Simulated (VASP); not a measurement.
# HPbNO4 (P1) in VASP: further runs

Aim: see how the results for HPbNO4 move with the level of theory and the settings. Levels: PBE, LDA. Tasks: single point.

All numbers are computed with VASP 6.6.1; they aren't measurements. Logs are shortened: lines on timing, memory, paths and dates and some standing lists are left out, and cuts for length are marked.

## (1) The cell of the first run

The typed cell holds 7 atoms: a = 4.204 Å, b = 4.339 Å, c = 6.729 Å, α = 71.95°, β = 72.29°, γ = 62.23°.

## (2) Single point, PBE

INCAR

```
PREC = Accurate
ENCUT = 520
EDIFF = 1E-6
ISMEAR = -1
SIGMA = 0.05
LREAL = F
LASPH = T
NELM = 80
ALGO = Normal
ISIF = 2
LWAVE = F
LCHARG = F
GGA = PE
NBANDS = 31
```

KPOINTS

```
regular mesh
0
Gamma
  4 4 2
```

POSCAR

```
HPbNO4
1.0
    4.1992300000      0.1111700000      0.1681700000
    1.9160000000      3.8913200000      0.1256800000
    1.7608500000      1.2525900000      6.3726600000
H Pb N O
1 1 1 4
Direct
    0.8914500000      0.6820200000      0.6279600000
    0.1442600000      0.9287200000      0.8835200000
    0.2567000000      0.2886100000      0.3017100000
    0.8310800000      0.6505600000      0.7840500000
    0.3869400000      0.2238000000      0.1129500000
    0.3110400000      0.0357600000      0.4585600000
    0.0772600000      0.6063300000      0.3227500000
```

Potentials or basis: VASP PAW PBE potentials, release 64 (H, Pb_d, N, O).

Command:

```bash
cat potpaw_PBE.64/H/POTCAR potpaw_PBE.64/Pb_d/POTCAR potpaw_PBE.64/N/POTCAR potpaw_PBE.64/O/POTCAR > POTCAR
mpirun -np 1 vasp_std > vasp.out
```

OUTCAR:

```text
PREC = Accurate
   ENCUT = 520
   EDIFF = 1E-6
   ISMEAR = -1
   LREAL = F
   LASPH = T
   NELM = 80
   ISIF = 2
   GGA = PE

 ion  position               nearest neighbor table
   1  0.891  0.682  0.628-   4 0.98
   2  0.144  0.929  0.884-   4 2.48   4 2.51   6 2.67   4 2.72   5 2.81   7 2.84   5 2.91   5 2.93

   3  0.257  0.289  0.302-   6 1.25   7 1.26   5 1.28
   4  0.831  0.651  0.784-   1 0.98   2 2.48   2 2.51   2 2.72
   5  0.387  0.224  0.113-   3 1.28   2 2.81   2 2.91   2 2.93
   6  0.311  0.036  0.459-   3 1.25   2 2.67
   7  0.077  0.606  0.323-   3 1.26   2 2.84

  LATTYP: Found a triclinic cell.
 ALAT       =     6.7290690222
 B/A-ratio  =     1.0080435208
 C/A-ratio  =     0.6247619357
 COS(alpha) =     0.0037064377
 COS(beta)  =     0.3041824545
 COS(gamma) =     0.7937729759

  Lattice vectors:

 A1 = (   1.7608500000,   1.2525900000,   6.3726600000)
 A2 = (  -0.1551500000,  -2.6387300000,   6.2469800000)
 A3 = (   4.1992300000,   0.1111700000,   0.1681700000)

Analysis of symmetry for initial positions (statically):
=====================================================================
 Subroutine PRICEL returns:
 Original cell was already a primitive cell.

 Routine SETGRP: Setting up the symmetry group for a
 triclinic supercell.

 Subroutine GETGRP returns: Found  1 space group operations
 (whereof  1 operations were pure point group operations)
 out of a pool of  2 trial point group operations.

The static configuration has the point symmetry C_1 .

Analysis of symmetry for dynamics (positions and initial velocities):
=====================================================================
 Subroutine PRICEL returns:
 Original cell was already a primitive cell.

 Routine SETGRP: Setting up the symmetry group for a
 triclinic supercell.

 Subroutine GETGRP returns: Found  1 space group operations
 (whereof  1 operations were pure point group operations)
 out of a pool of  2 trial point group operations.

The dynamic configuration has the point symmetry C_1 .

 Subroutine INISYM returns: Found  1 space group operations
 (whereof  1 operations are pure point group operations),
 and found     1 'primitive' translations

----------------------------------------------------------------------------------------

                                     Primitive cell

  volume of cell :     101.3902

  direct lattice vectors                    reciprocal lattice vectors
     4.199230000  0.111170000  0.168170000     0.243027768 -0.118243312 -0.043910244
     1.916000000  3.891320000  0.125680000    -0.004909750  0.261012831 -0.049947232
     1.760850000  1.252590000  6.372660000    -0.006316502 -0.002027272  0.159064151

  length of vectors
     4.204066188  4.339265238  6.729069022     0.273810311  0.265794149  0.159202425

  position of ions in fractional coordinates (direct lattice)
     0.891450000  0.682020000  0.627960000
     0.144260000  0.928720000  0.883520000
     0.256700000  0.288610000  0.301710000
     0.831080000  0.650560000  0.784050000
     0.386940000  0.223800000  0.112950000
     0.311040000  0.035760000  0.458560000
     0.077260000  0.606330000  0.322750000

  ion indices of the primitive-cell ions
   primitive index   ion index
                 1           1
                 2           2
                 3           3
                 4           4
                 5           5
                 6           6
                 7           7

----------------------------------------------------------------------------------------

 KPOINTS: regular mesh

Automatic generation of k-mesh.
 Grid dimensions read from file:
 generate k-points for:    4    4    2

 Generating k-lattice:

  Cartesian coordinates                     Fractional coordinates (reciprocal lattice)
     0.060756942 -0.029560828 -0.010977561     0.250000000 -0.000000000 -0.000000000
    -0.001227438  0.065253208 -0.012486808    -0.000000000  0.250000000  0.000000000
    -0.003158251 -0.001013636  0.079532076    -0.000000000 -0.000000000  0.500000000

  Length of vectors
     0.068452578  0.066448537  0.079601213

  Shift w.r.t. Gamma in fractional coordinates (k-lattice)
     0.000000000  0.000000000  0.000000000

 Subroutine IBZKPT returns following result:
 ===========================================

 Found     20 irreducible k-points:

 Following reciprocal coordinates:
            Coordinates               Weight
  0.000000  0.000000  0.000000      1.000000
  0.250000 -0.000000 -0.000000      2.000000
  0.500000 -0.000000 -0.000000      1.000000
 -0.000000  0.250000  0.000000      2.000000
  0.250000  0.250000  0.000000      2.000000
  0.500000  0.250000  0.000000      2.000000
[... 12 lines left out ...]
  0.250000  0.500000  0.500000      2.000000
  0.500000  0.500000  0.500000      1.000000
   k-points           NKPTS =     20   k-points in BZ     NKDIM =     20   number of bands    NBANDS=     31
   number of dos      NEDOS =    301   number of ions     NIONS =      7
   total plane-waves  NPLWV =  51200
   dimension x,y,z NGX =    32 NGY =   32 NGZ =   50
   dimension x,y,z NGXF=    64 NGYF=   64 NGZF=  100
   ions per type =               1   1   1   4
   NGX,Y,Z   is equivalent  to a cutoff of  12.65, 12.26, 12.35 a.u.
   NGXF,Y,Z  is equivalent  to a cutoff of  25.31, 24.52, 24.71 a.u.
 SYSTEM =  unknown system
   PREC   = accura    normal or accurate (medium, high low for compatibility)
   ISTART =      0    job   : 0-new  1-cont  2-samecut
   ICHARG =      2    charge: 1-file 2-atom 10-const
   ISPIN  =      1    spin polarized calculation?
   LNONCOLLINEAR =      F non collinear calculations
   LSORBIT =      F    spin-orbit coupling
   LASPH  =      T    aspherical Exc in radial PAW
   ENCUT  =  520.0 eV  38.22 Ry    6.18 a.u.   7.82  8.07 12.51*2*pi/ulx,y,z
   NELM   =     80;   NELMIN=  2; NELMDL= -5     # of ELM steps
   EDIFF  = 0.1E-05   stopping-criterion for ELM
   LREAL  =      F    real-space projection
   EDIFFG = 0.1E-04   stopping-criterion for IOM
   NSW    =      0    number of steps for IOM
   IBRION =     -1    ionic relax: 0-MD 1-quasi-New 2-CG
   NFREE  =      0    steps in history (QN), initial steepest desc. (CG)
   ISIF   =      2    stress and relaxation
   ISYM   =      2    0-nonsym 1-usesym 2-fastsym
   POTIM  = 0.5000    time-step for ionic-motion
   TEBEG  =    0.0;   TEEND  =   0.0 temperature during run
   PSTRESS=    0.0 pullay stress
   NELECT =      44.0000    total number of electrons
   NUPDOWN=      -1.0000    fix difference up-down
   EMIN   =  10.00;   EMAX   =-10.00  energy-range for DOS
   EFERMI =   0.00;   METHOD = LEGACY
   ISMEAR =    -1;   SIGMA  =   0.05  broadening in eV -4-tet -1-fermi 0-gaus
   EFERMI_NEDOS =   21; number of points for ismear=-14 and -15
   IALGO  =     38    algorithm
   IMIX   =      4    mixing-type and parameters
     AMIX     =   0.40;   BMIX     =  1.00
     AMIX_MAG =   1.60;   BMIX_MAG =  1.00
  volume/ion in A,a.u.               =      14.48        97.74
  Fermi-wavevector in a.u.,A,eV,Ry     =   1.239444  2.342210 20.901576  1.536223
  Thomas-Fermi vector in A             =   2.373927
   LORBIT       =      0    0 simple, 1 ext, 2 COOP (PROOUT), +10 PAW based schemes
   GGA     = PE    functional components
   LHFCALC =     F    Hartree Fock is set to
   AEXX    =    0.0000 exact exchange contribution
   IVDW    =     0    specifies the selected vdW correction
   LEPSILON=     F    determine dielectric tensor
   LRPA    =     F    only Hartree local field effects (RPA)
 non-spin polarized calculation
  energy-cutoff  :      520.00
  volume of cell :      101.39
 maximum number of plane-waves:      2742
   NGX = 15   NGY = 17   NGZ = 25

 number of electron      43.9999999 magnetization

 Free energy of the ion-electron system (eV)
  ---------------------------------------------------
  ext. energy  EPLUGINS =         0.00000000
  ---------------------------------------------------
  free energy    TOTEN  =       -40.42840077 eV

  energy without entropy =      -40.42840077  energy(sigma->0) =      -40.42840077

 E-fermi :   1.9740     XC(G=0):  -8.6162

 val. band max:        0.8222432755   @ k =  -0.2500   0.2500   0.5000
 cond. band min:       3.7535052885   @ k =   0.2500   0.5000   0.5000
 fundamental gap:      2.9312620129
 Fermi energy:         1.9739590627

 k-point     1 :       0.0000    0.0000    0.0000
  band No.  band energies     occupation
      1     -25.0497      2.00000
      2     -19.6404      2.00000
      3     -19.3119      2.00000
      4     -16.7639      2.00000
      5     -14.4378      2.00000
      6     -14.4180      2.00000
[... 23 lines left out ...]
     30      12.4353      0.00000
     31      13.0519      0.00000

 k-point     2 :       0.2500   -0.0000   -0.0000
  band No.  band energies     occupation
      1     -25.0361      2.00000
      2     -19.6637      2.00000
      3     -19.3178      2.00000
      4     -16.7548      2.00000
      5     -14.4483      2.00000
      6     -14.4344      2.00000
[... 23 lines left out ...]
     30      11.6390      0.00000
     31      12.5475      0.00000

 k-point     3 :       0.5000   -0.0000   -0.0000
  band No.  band energies     occupation
      1     -25.0224      2.00000
      2     -19.6884      2.00000
      3     -19.3215      2.00000
      4     -16.7492      2.00000
      5     -14.4506      2.00000
      6     -14.4347      2.00000
[... 23 lines left out ...]
     30      11.0421      0.00000
     31      12.3613      0.00000

 k-point     4 :      -0.0000    0.2500    0.0000
  band No.  band energies     occupation
      1     -25.0273      2.00000
      2     -19.6958      2.00000
      3     -19.3241      2.00000
      4     -16.7555      2.00000
      5     -14.4460      2.00000
      6     -14.4210      2.00000
[... 499 lines left out ...]
     30      12.0577      0.00000
     31      12.8780      0.00000

 k-point    19 :       0.2500    0.5000    0.5000
  band No.  band energies     occupation
      1     -25.0134      2.00000
      2     -19.7168      2.00000
      3     -19.3278      2.00000
      4     -16.7492      2.00000
      5     -14.4489      2.00000
      6     -14.4365      2.00000
[... 23 lines left out ...]
     30      11.4012      0.00000
     31      12.6619      0.00000

 k-point    20 :       0.5000    0.5000    0.5000
  band No.  band energies     occupation
      1     -25.0215      2.00000
      2     -19.6854      2.00000
      3     -19.3207      2.00000
      4     -16.7514      2.00000
      5     -14.4515      2.00000
      6     -14.4371      2.00000
[... 23 lines left out ...]
     30      11.1194      0.00000
     31      12.2706      0.00000

------------------------ aborting loop because EDIFF is reached ----------------------------------------

  FORCE on cell =-STRESS in cart. coord.  units (eV):
  Direction    XX          YY          ZZ          XY          YZ          ZX
  --------------------------------------------------------------------------------------
  -------------------------------------------------------------------------------------
  Total       -0.1346067      0.6177037      0.6423501     -0.0345586     -0.0610325     -0.0222733
  in kB       -2.1270670      9.7610116     10.1504761     -0.5460980     -0.9644404     -0.3519646
  external PRESSURE =       5.9281402 kB  Pullay stress =       0.0000000 kB

 VOLUME and BASIS-vectors are now :
 -----------------------------------------------------------------------------
  energy-cutoff  :      520.00
  volume of cell :      101.39
      direct lattice vectors                 reciprocal lattice vectors
     4.199230000  0.111170000  0.168170000     0.243027768 -0.118243312 -0.043910244
     1.916000000  3.891320000  0.125680000    -0.004909750  0.261012831 -0.049947232
     1.760850000  1.252590000  6.372660000    -0.006316502 -0.002027272  0.159064151

 POSITION                                       TOTAL-FORCE (eV/Angst)
 -----------------------------------------------------------------------------------
      6.15590      3.53964      4.23741         0.003072     -0.007879     -0.108866
      3.94095      4.73667      5.77135         0.001764      0.006915      0.001239
      2.16219      1.52953      2.00214         0.006707     -0.046547     -0.085314
      6.11696      3.60602      5.21801        -0.002921      0.004359      0.097878
      2.25254      1.05537      0.81299         0.022371     -0.114296     -0.291436
      2.18210      0.74812      2.97905         0.003044     -0.256912      0.337978
      2.05448      2.77229      2.14597        -0.034039      0.414361      0.048521
 -----------------------------------------------------------------------------------
    total drift:                               -0.000533     -0.000127     -0.000571

  FREE ENERGIE OF THE ION-ELECTRON SYSTEM (eV)
  ---------------------------------------------------
  free  energy   TOTEN  =       -40.4284007746 eV

  energy  without entropy=      -40.4284007745  energy(sigma->0) =      -40.42840077
```

Wall time 25 s (1 thread of Intel Xeon 6975P-C (Granite Rapids), shared host); peak memory 0.25 GiB.

Results:

* Free energy: -40.4284 eV
* Pressure: 0.6 GPa
* Largest force: 0.425 eV/Å
* Band gap on the k mesh: 2.93 eV (least direct gap 2.96 eV)

Forces in eV/Å, atoms in the order of the input:
```
H    0.003 -0.008 -0.109
Pb   0.002  0.007  0.001
N    0.007 -0.047 -0.085
O   -0.003  0.004  0.098
O    0.022 -0.114 -0.291
O    0.003 -0.257  0.338
O   -0.034  0.414  0.049
```

Stress tensor (GPa, compression positive):
```
-0.21 -0.05 -0.04
-0.05  0.98 -0.10
-0.04 -0.10  1.02
```

Levels at points of the mesh, in eV from the valence-band top:
```csv
k point,band 20,band 21,band 22,band 23,band 24,band 25
"(0.00, 0.00, 0.00)",-1.47,-1.27,-0.64,3.63,4.41,5.56
"(0.50, 0.00, 0.00)",-1.40,-0.60,-0.14,3.17,4.62,5.56
"(0.00, 0.50, 0.00)",-1.32,-0.56,0.00,3.02,4.15,5.26
"(0.50, 0.50, 0.00)",-1.58,-0.52,-0.22,3.27,4.20,5.51
"(0.00, 0.00, 0.50)",-1.41,-1.21,-0.82,3.53,3.86,5.55
"(0.50, 0.00, 0.50)",-1.54,-0.48,-0.18,3.31,4.18,5.41
"(0.00, 0.50, 0.50)",-1.38,-0.35,-0.11,3.05,3.95,5.64
"(0.50, 0.50, 0.50)",-1.47,-0.66,-0.16,3.10,4.69,5.64
```

Caveat: the k points lie up to 0.50 Å⁻¹ apart; the standard files for N, O and F lose accuracy on very short bonds; spin-orbit coupling is left out, which moves the levels of the heavy elements.

[end of part 1 of 2]
